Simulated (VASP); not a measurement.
# Sc3Te2 (P-6m2) in VASP: relaxation of cell and atoms with PBE

Aim: the relaxation of cell and atoms of Sc3Te2 with PBE.

All numbers are computed with VASP 6.6.1; they aren't measurements. Logs are shortened: lines on timing, memory, paths and dates and some standing lists are left out, and cuts for length are marked.

### 1 The cell of the first run

Symmetry: P-6m2, No. 187, hexagonal system. The conventional cell has a = 4.966 Å, b = 4.966 Å, c = 5.974 Å, α = 90.00°, β = 90.00°, γ = 120.00°. Sc (site symmetry 3m) has 5 Sc at 2.83 to 3.20 Å and 6 Te at 3.20 to 3.27 Å within 3.7 Å. Within 3.8 Å of Sc (site symmetry -6m2) lie 5 Te at 2.87 to 2.99 Å and 6 Sc at 3.20 Å. Te (site symmetry -6m2) has 8 Sc at 2.99 to 3.27 Å within 3.9 Å. Within 3.8 Å of Te (site symmetry -6m2) lie 9 Sc at 2.87 to 3.20 Å.

The cell was generated, and may not be a known phase.

### 2 Relaxation of cell and atoms, PBE

File INCAR:

```
SYSTEM = Sc3Te2
  ALGO = Fast
  EDIFF = 1E-6
  EDIFFG = -0.01
  ENCUT = 600
  GGA = PE
  IBRION = 2
  ISIF = 3
  ISMEAR = 0
  LASPH = .True.
  LCHARG = .False.
  LREAL = .False.
  LWAVE = .False.
  NELM = 60
  NSW = 100
  PREC = Accurate
  SIGMA = 0.1
```

File KPOINTS:

```
k-points
0
Gamma
  12 12 6
  0 0 0
```

File POSCAR:

```
Sc3Te2
1.0
    4.9661163821      0.0000000000      0.0000000000
   -2.4830581910      4.3007829450      0.0000000000
    0.0000000000      0.0000000000      5.9739660574
Sc Te
3 2
Direct
    0.0000000000      0.0000000000      0.7632695176
    0.0000000000      0.0000000000      0.2367304824
    0.6666666667      0.3333333333      0.0000000000
    0.6666666667      0.3333333333      0.5000000000
    0.3333333333      0.6666666667      0.0000000000
```

Potentials or basis: VASP PAW PBE potentials, release 64 (Sc_sv, Te).

Run with:

```console
$ cat potpaw_PBE.64/Sc_sv/POTCAR potpaw_PBE.64/Te/POTCAR > POTCAR
$ mpirun -np 1 vasp_std > vasp.out
```

OUTCAR:

```text
SYSTEM = Sc3Te2
   EDIFF = 1E-6
   EDIFFG = -0.01
   ENCUT = 600
   GGA = PE
   IBRION = 2
   ISIF = 3
   ISMEAR = 0
   LASPH = .True.
   LREAL = .False.
   NELM = 60
   NSW = 100
   PREC = Accurate

 ion  position               nearest neighbor table
   1  0.000  0.000  0.763-   2 2.83   2 3.15   5 3.20   3 3.20   5 3.20   3 3.20   3 3.20   5 3.20
                             4 3.27   4 3.27   4 3.27
   2  0.000  0.000  0.237-   1 2.83   1 3.15   3 3.20   5 3.20   5 3.20   3 3.20   3 3.20   5 3.20
                             4 3.27   4 3.27   4 3.27
   3  0.667  0.333  0.000-   5 2.87   5 2.87   5 2.87   4 2.99   4 2.99   1 3.20   2 3.20   1 3.20
                             2 3.20   1 3.20   2 3.20
   4  0.667  0.333  0.500-   3 2.99   3 2.99   1 3.27   2 3.27   1 3.27   2 3.27   1 3.27   2 3.27

   5  0.333  0.667  0.000-   3 2.87   3 2.87   3 2.87   1 3.20   2 3.20   2 3.20   1 3.20   2 3.20
                             1 3.20

  LATTYP: Found a hexagonal cell.
 ALAT       =     4.9661163821
 C/A-ratio  =     1.2029452388

  Lattice vectors:

 A1 = (   4.9661163821,   0.0000000000,   0.0000000000)
 A2 = (  -2.4830581910,   4.3007829450,   0.0000000000)
 A3 = (   0.0000000000,   0.0000000000,   5.9739660574)

Analysis of symmetry for initial positions (statically):
=====================================================================
 Subroutine PRICEL returns:
 Original cell was already a primitive cell.

 Routine SETGRP: Setting up the symmetry group for a
 hexagonal supercell.

 Subroutine GETGRP returns: Found 12 space group operations
 (whereof 12 operations were pure point group operations)
 out of a pool of 24 trial point group operations.

The static configuration has the point symmetry D_3h.

Analysis of symmetry for dynamics (positions and initial velocities):
=====================================================================
 Subroutine PRICEL returns:
 Original cell was already a primitive cell.

 Routine SETGRP: Setting up the symmetry group for a
 hexagonal supercell.

 Subroutine GETGRP returns: Found 12 space group operations
 (whereof 12 operations were pure point group operations)
 out of a pool of 24 trial point group operations.

The dynamic configuration has the point symmetry D_3h.

 Subroutine INISYM returns: Found 12 space group operations
 (whereof 12 operations are pure point group operations),
 and found     1 'primitive' translations

----------------------------------------------------------------------------------------

                                     Primitive cell

  volume of cell :     127.5931

  direct lattice vectors                    reciprocal lattice vectors
     4.966116382  0.000000000  0.000000000     0.201364592  0.116257901  0.000000000
    -2.483058191  4.300782945  0.000000000     0.000000000  0.232515803  0.000000000
     0.000000000  0.000000000  5.973966057     0.000000000  0.000000000  0.167392983

  length of vectors
     4.966116382  4.966116382  5.973966057     0.232515803  0.232515803  0.167392983

  position of ions in fractional coordinates (direct lattice)
     0.000000000  0.000000000  0.763269518
     0.000000000  0.000000000  0.236730482
     0.666666667  0.333333333  0.000000000
     0.666666667  0.333333333  0.500000000
     0.333333333  0.666666667  0.000000000

  ion indices of the primitive-cell ions
   primitive index   ion index
                 1           1
                 2           2
                 3           3
                 4           4
                 5           5

----------------------------------------------------------------------------------------

 KPOINTS: k-points

Automatic generation of k-mesh.
 Grid dimensions read from file:
 generate k-points for:   12   12    6

 Generating k-lattice:

  Cartesian coordinates                     Fractional coordinates (reciprocal lattice)
     0.016780383  0.009688158  0.000000000     0.083333333  0.000000000  0.000000000
     0.000000000  0.019376317  0.000000000     0.000000000  0.083333333  0.000000000
     0.000000000  0.000000000  0.027898831     0.000000000  0.000000000  0.166666667

  Length of vectors
     0.019376317  0.019376317  0.027898831

  Shift w.r.t. Gamma in fractional coordinates (k-lattice)
     0.000000000  0.000000000  0.000000000

 Subroutine IBZKPT returns following result:
 ===========================================

 Found     76 irreducible k-points:

 Following reciprocal coordinates:
            Coordinates               Weight
  0.000000  0.000000  0.000000      1.000000
  0.083333  0.000000  0.000000      6.000000
  0.166667  0.000000  0.000000      6.000000
  0.250000  0.000000  0.000000      6.000000
  0.333333  0.000000  0.000000      6.000000
  0.416667  0.000000  0.000000      6.000000
[... 16 lines left out ...]
  0.250000  0.000000  0.166667     12.000000
  0.333333  0.000000  0.166667     12.000000
 [... further k-points ...]
   k-points           NKPTS =     76   k-points in BZ     NKDIM =     76   number of bands    NBANDS=     27
   number of dos      NEDOS =    301   number of ions     NIONS =      5
   total plane-waves  NPLWV =  76800
   dimension x,y,z NGX =    40 NGY =   40 NGZ =   48
   dimension x,y,z NGXF=    80 NGYF=   80 NGZF=   96
   ions per type =               3   2
   NGX,Y,Z   is equivalent  to a cutoff of  13.39, 13.39, 13.36 a.u.
   NGXF,Y,Z  is equivalent  to a cutoff of  26.78, 26.78, 26.72 a.u.
 SYSTEM =  Sc3Te2
   PREC   = accura    normal or accurate (medium, high low for compatibility)
   ISTART =      0    job   : 0-new  1-cont  2-samecut
   ICHARG =      2    charge: 1-file 2-atom 10-const
   ISPIN  =      1    spin polarized calculation?
   LNONCOLLINEAR =      F non collinear calculations
   LSORBIT =      F    spin-orbit coupling
   LASPH  =      T    aspherical Exc in radial PAW
   ENCUT  =  600.0 eV  44.10 Ry    6.64 a.u.   9.92  9.92 11.93*2*pi/ulx,y,z
   NELM   =     60;   NELMIN=  2; NELMDL= -5     # of ELM steps
   EDIFF  = 0.1E-05   stopping-criterion for ELM
   LREAL  =      F    real-space projection
   EDIFFG = -.1E-01   stopping-criterion for IOM
   NSW    =    100    number of steps for IOM
   IBRION =      2    ionic relax: 0-MD 1-quasi-New 2-CG
   NFREE  =      1    steps in history (QN), initial steepest desc. (CG)
   ISIF   =      3    stress and relaxation
   ISYM   =      2    0-nonsym 1-usesym 2-fastsym
   POTIM  = 0.5000    time-step for ionic-motion
   TEBEG  =    0.0;   TEEND  =   0.0 temperature during run
   PSTRESS=    0.0 pullay stress
   NELECT =      45.0000    total number of electrons
   NUPDOWN=      -1.0000    fix difference up-down
   EMIN   =  10.00;   EMAX   =-10.00  energy-range for DOS
   EFERMI =   0.00;   METHOD = LEGACY
   ISMEAR =     0;   SIGMA  =   0.10  broadening in eV -4-tet -1-fermi 0-gaus
   EFERMI_NEDOS =   21; number of points for ismear=-14 and -15
   IALGO  =     68    algorithm
   IMIX   =      4    mixing-type and parameters
     AMIX     =   0.40;   BMIX     =  1.00
     AMIX_MAG =   1.60;   BMIX_MAG =  1.00
  volume/ion in A,a.u.               =      25.52       172.21
  Fermi-wavevector in a.u.,A,eV,Ry     =   1.156654  2.185758 18.202518  1.337847
  Thomas-Fermi vector in A             =   2.293272
   LORBIT       =      0    0 simple, 1 ext, 2 COOP (PROOUT), +10 PAW based schemes
   GGA     = PE    functional components
   LHFCALC =     F    Hartree Fock is set to
   AEXX    =    0.0000 exact exchange contribution
   IVDW    =     0    specifies the selected vdW correction
   LEPSILON=     F    determine dielectric tensor
   LRPA    =     F    only Hartree local field effects (RPA)
 conjugate gradient relaxation of ions
 non-spin polarized calculation
 RMM-DIIS sequential band-by-band and
 Gauss-broadening in eV      SIGMA  =   0.10
  energy-cutoff  :      600.00
  volume of cell :      127.59
 maximum number of plane-waves:      4308
 NGX is ok and might be reduce to    40

--------------------------------------- Ionic step        1  -------------------------------------------

 number of electron      45.0000005 magnetization

 Free energy of the ion-electron system (eV)
  ---------------------------------------------------
  ext. energy  EPLUGINS =         0.00000000
  ---------------------------------------------------
  free energy    TOTEN  =       -28.30894813 eV

  energy without entropy =      -28.27784705  energy(sigma->0) =      -28.29339759

------------------------ aborting loop because EDIFF is reached ----------------------------------------

  FORCE on cell =-STRESS in cart. coord.  units (eV):
  Direction    XX          YY          ZZ          XY          YZ          ZX
  --------------------------------------------------------------------------------------
  -------------------------------------------------------------------------------------
  Total       -0.0359117     -0.0359117      0.3966447     -0.0000000     -0.0000000      0.0000000
  in kB       -0.4509406     -0.4509406      4.9806390     -0.0000000     -0.0000000      0.0000000
  external PRESSURE =       1.3595859 kB  Pullay stress =       0.0000000 kB
[... 102 lines left out ...]
  energy  without entropy=      -28.2787185429  energy(sigma->0) =      -28.29446975

--------------------------------------- Ionic step        4  -------------------------------------------

 number of electron      45.0000006 magnetization

 Free energy of the ion-electron system (eV)
  ---------------------------------------------------
  ext. energy  EPLUGINS =         0.00000000
  ---------------------------------------------------
  free energy    TOTEN  =       -28.31038396 eV

  energy without entropy =      -28.27889265  energy(sigma->0) =      -28.29463831

 E-fermi :   6.3472     XC(G=0):  -9.8291

 val. band max:        6.3427775802   @ k =   0.1667   0.0833   0.3333
 cond. band min:       6.3475531505   @ k =   0.5000   0.0000   0.3333
 fundamental gap:      0.0047755702
 Fermi energy:         6.3471505722

 k-point     1 :       0.0000    0.0000    0.0000
  band No.  band energies     occupation
      1     -43.4385      2.00000
      2     -43.3747      2.00000
      3     -42.9756      2.00000
      4     -22.2792      2.00000
      5     -22.1532      2.00000
      6     -22.1532      2.00000
[... 709 lines left out ...]
     26       7.4828      0.00000
     27       7.8235      0.00000

 [... further k-points ...]

------------------------ aborting loop because EDIFF is reached ----------------------------------------

  FORCE on cell =-STRESS in cart. coord.  units (eV):
  Direction    XX          YY          ZZ          XY          YZ          ZX
  --------------------------------------------------------------------------------------
  -------------------------------------------------------------------------------------
  Total        0.0200179      0.0200179     -0.0127163      0.0000000      0.0000000     -0.0000000
  in kB        0.2510069      0.2510069     -0.1594512      0.0000000      0.0000000     -0.0000000
  external PRESSURE =       0.1141875 kB  Pullay stress =       0.0000000 kB
[... 20 lines left out ...]
  FREE ENERGIE OF THE ION-ELECTRON SYSTEM (eV)
  ---------------------------------------------------
  free  energy   TOTEN  =       -28.3103839634 eV

  energy  without entropy=      -28.2788926499  energy(sigma->0) =      -28.29463831

 reached required accuracy - stopping structural energy minimisation
```

It took 20 min on 1 thread of Oxide Virtual Turin-like, shared host; peak memory 0.44 GiB.

What came out:

```yaml
Free_energy: -28.3104 eV
Relaxed_volume: 25.55 Å³/atom
Relaxed_cell: a = 4.958 Å, b = 4.958 Å, c = 6.002 Å, α = 90.00°, β = 90.00°, γ = 120.00°
Space_group_after_relaxing_to_0.1_Å: P-6m2 (No. 187)
Energy_gained_by_relaxing: 0.3 meV/atom
Ionic_steps: 4
Pressure_after_relaxing: 0.0 GPa
Largest_force_after_relaxing: 0.010 eV/Å
Band_gap_on_the_k_mesh: zero (an odd number of electrons rules out a gap without spin polarisation)
```

Forces on the atoms (eV/Å):
```
Sc   0.000  0.000 -0.010
Sc   0.000  0.000  0.010
Sc   0.000  0.000  0.000
Te   0.000  0.000  0.000
Te   0.000  0.000  0.000
```

The path:
```tsv
step	energy change (eV)	largest force (eV/Å)	pressure (GPa)	volume (Å³)
1	0.0000	0.0756	0.14	127.59
2	-0.0012	0.0286	-0.07	127.99
3	-0.0013	0.0193	-0.12	128.08
4	-0.0014	0.0097	0.01	127.77
```

Final structure:
```
Sc Te
1.0
     4.95807    0.00000    0.00000
    -2.47904    4.29381    0.00000
     0.00000    0.00000    6.00188
Sc Te
3 2
Direct
  0.00000 0.00000 0.76227
  0.00000 0.00000 0.23773
  0.66667 0.33333 0.00000
  0.66667 0.33333 0.50000
  0.33333 0.66667 0.00000
```

Levels at points of the mesh, in eV from the Fermi level:
```csv
k point,band 18,band 19,band 20,band 21,band 22,band 23,band 24,band 25,band 26,band 27
"(0.00, 0.00, 0.00)",-2.79,-2.79,-1.48,-1.26,-0.42,-0.42,-0.34,-0.34,0.65,1.35
"(0.50, 0.00, 0.00)",-3.83,-3.56,-3.19,-1.44,-0.12,0.12,0.23,0.45,1.12,1.54
"(0.00, 0.00, 0.50)",-3.59,-3.35,-3.35,-0.22,-0.22,-0.11,0.28,0.36,0.36,2.12
"(0.50, 0.00, 0.50)",-3.72,-3.52,-2.56,-0.72,0.05,0.52,0.70,0.77,0.95,1.36
```

Caveat: spin-orbit coupling is left out, which moves the levels of the heavy elements.
